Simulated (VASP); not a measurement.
Set up this calculation in VASP 6.6.1, as the native input.

```yaml
Task: single point
Functional: PBE
Potentials_or_basis: VASP PAW PBE potentials, release 64 (Cr_pv, B, S)
Cutoff: 520 eV
k_mesh: 12 × 12 × 6
Occupations: gaussian, width 0.1 eV
Spin: no spin polarisation
Dipole_correction: no
Further_INCAR_settings: ALGO = Normal; EDIFF = 1e-07; NBANDS = 26
```

The structure of CrB3S2 lies in POSCAR:

```
CrB3S2
1.0
    4.0028749702      0.0000000000      0.0000000000
   -2.0014374851      3.4665914123      0.0000000000
    0.0000000000      0.0000000000      7.2863172830
Cr B S
1 3 2
Direct
    0.0000000000      0.0000000000      0.0000000000
    0.5000000000      0.0000000000      0.0000000000
    0.0000000000      0.5000000000      0.0000000000
    0.5000000000      0.5000000000      0.0000000000
    0.0000000000      0.0000000000      0.6993452533
    0.0000000000      0.0000000000      0.3006547467
```

The cell was generated, and may not be a known phase.

The input as run:

INCAR

```
ALGO = Normal ; EDIFF = 1E-7
ENCUT = 520 ; GGA = PE
ISIF = 2 ; ISMEAR = 0
LASPH = T ; LCHARG = F
LREAL = F ; LWAVE = F
NBANDS = 26 ; NELM = 80
PREC = Accurate ; SIGMA = 0.1
```

KPOINTS

```
k-points
0
Gamma
  12 12 6
```

Potentials or basis: VASP PAW PBE potentials, release 64 (Cr_pv, B, S).

Launch:

```bash
$ cat potpaw_PBE.64/Cr_pv/POTCAR potpaw_PBE.64/B/POTCAR potpaw_PBE.64/S/POTCAR > POTCAR
$ mpirun -np 1 vasp_std > vasp.out
```

Results of the run:

| Quantity | Value |
| --- | --- |
| Pressure | -0.2 GPa |
| Largest force | 0.034 eV/Å |
| Band gap on the k mesh | zero (an odd number of electrons rules out a gap without spin polarisation) |

Caveat: this functional lacks dispersion, which binds layers or chains, so the pressure and a relaxed spacing across them are unreliable; an odd number of electrons without spin polarisation forces a metal; a magnetic or distorted state may lie lower; the run has no spin polarisation.

Wall time 7.8 min on 1 thread of Intel(R) Xeon(R) Platinum 8259CL CPU @ 2.50GHz (Skylake/Cascade Lake), with other jobs on the host, peak memory 0.33 GiB.
